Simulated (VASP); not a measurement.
**Cs2CrTe6: single point with PBE**

Crystal: Cs2CrTe6.

```
Te Cr Cs
1.0
     0.00000    5.53955    5.53955
     5.53955    0.00000    5.53955
     5.53955    5.53955    0.00000
Te Cr Cs
6 1 2
Direct
  0.80800 0.19200 0.19200
  0.19200 0.80800 0.19200
  0.19200 0.80800 0.80800
  0.80800 0.19200 0.80800
  0.19200 0.19200 0.80800
  0.80800 0.80800 0.19200
  0.00000 0.00000 0.00000
  0.25000 0.25000 0.25000
  0.75000 0.75000 0.75000
```

```json
{"Program": "VASP 6.6.1", "Task": "single point", "Functional": "PBE", "Potentials or basis": "VASP PAW PBE potentials, release 64 (Te, Cr_pv, Cs_sv)", "Cutoff": "500 eV", "k mesh": "6 × 6 × 6", "Occupations": "gaussian, width 0.2395 eV", "Spin": "no spin polarisation", "Dipole correction": "no", "Further INCAR settings": "ALGO = Normal; EDIFF = 1e-06; NBANDS = 43"}
```

```
Pressure               : 21.9 GPa
Largest force          : 10.470 eV/Å
Band gap on the k mesh : zero (bands 33 and 34 overlap by 0.24 eV)
```

Forces on the atoms (eV/Å):
```
Te   10.470   0.000   0.000
Te    0.000  10.470   0.000
Te  -10.470   0.000   0.000
Te    0.000 -10.470   0.000
Te    0.000   0.000  10.470
Te    0.000   0.000 -10.470
Cr    0.000   0.000   0.000
Cs    0.000   0.000   0.000
Cs    0.000   0.000   0.000
```

Levels at points of the mesh, in eV from the Fermi level:
| k point | band 30 | band 31 | band 32 | band 33 | band 34 | band 35 | band 36 | band 37 |
| --- | --- | --- | --- | --- | --- | --- | --- | --- |
| (0.00, 0.00, 0.00) | -0.11 | -0.11 | -0.11 | 0.21 | 0.21 | 0.21 | 0.92 | 0.92 |
| (0.50, 0.00, 0.00) | -1.13 | -0.21 | -0.03 | -0.03 | 0.04 | 0.04 | 0.35 | 0.35 |
| (0.50, 0.50, 0.00) | -1.20 | -0.50 | -0.18 | -0.18 | -0.03 | -0.03 | 0.27 | 0.27 |

It took 19 min on 1 thread of Intel Xeon 8259CL, with other jobs on the host, peak memory 0.63 GiB.

Caveat: the cell stands under pressure; spin-orbit coupling is left out, which moves the levels of the heavy elements; the run has no spin polarisation; forces of over 1 eV/Å act on the atoms, so gaps and moduli don't describe the material at rest. Spin polarisation is off, so any magnetic state and its effect on volume and gap are missing.
